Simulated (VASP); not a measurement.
Er2AlAs3:

```xyz
6
Lattice="3.9875 0.0000 0.0000 0.0000 3.9875 0.0000 0.0000 0.0000 8.0971" Properties=species:S:1:pos:R:3 pbc="T T T"
Er    0.0000    1.9938    5.5682
Er    1.9938    0.0000    2.5290
Al    0.0000    0.0000    0.0000
As    1.9938    1.9938    0.0000
As    0.0000    1.9938    2.6656
As    1.9938    0.0000    5.4315
```

The cell was generated, and may not be a known phase.

Base run:

* Program: VASP 6.6.1
* Functional: PBE
* Potentials or basis: VASP PAW PBE potentials, release 64 (Er, Al, As)
* Cutoff: 690 eV
* k mesh: 10 × 10 × 6
* Occupations: gaussian, width 0.1 eV
* Spin: no spin polarisation

Its results: band gap on the k mesh zero (bands 31 and 32 overlap by 0.56 eV); pressure -1.1 GPa; largest force 0.203 eV/Å.

Q: The run is repeated on the same cell with these changes: potentials or basis from VASP PAW PBE potentials, release 64 (Er, Al, As) to VASP PAW PBE potentials, release 64 (Er_3, Al, As), 4f in core; cutoff from 690 eV to 500 eV; further incar settings from ALGO = All; EDIFF = 1e-06; NBANDS = 40 to ALGO = Normal; EDIFF = 1e-06; NBANDS = 27; valence electrons from 62 to 36. What comes out?

A: Band gap on the k mesh zero (bands 18 and 19 overlap by 1.71 eV); pressure 0.3 GPa; largest force 0.014 eV/Å.

Caveats: spin-orbit coupling is left out, which moves the levels of the heavy elements; semilocal functionals describe open f shells poorly, which spoils levels, moments and volumes (at least some runs); the 4f electrons are frozen in the core, so they carry no moment and show no levels (at least some runs).

Of two timed runs behind this (PBE single point; inputs of 6 atoms), the shorter took 2.6 min of wall time and the longer 15 min, on 1 to 4 MPI ranks of AMD EPYC 9R45 (Zen 5) or Intel Xeon Platinum 8259CL (Skylake/Cascade Lake). Launch command of the longer: `mpirun -np 4 vasp_std > vasp.out`. The hosts were shared, so the times are rough.
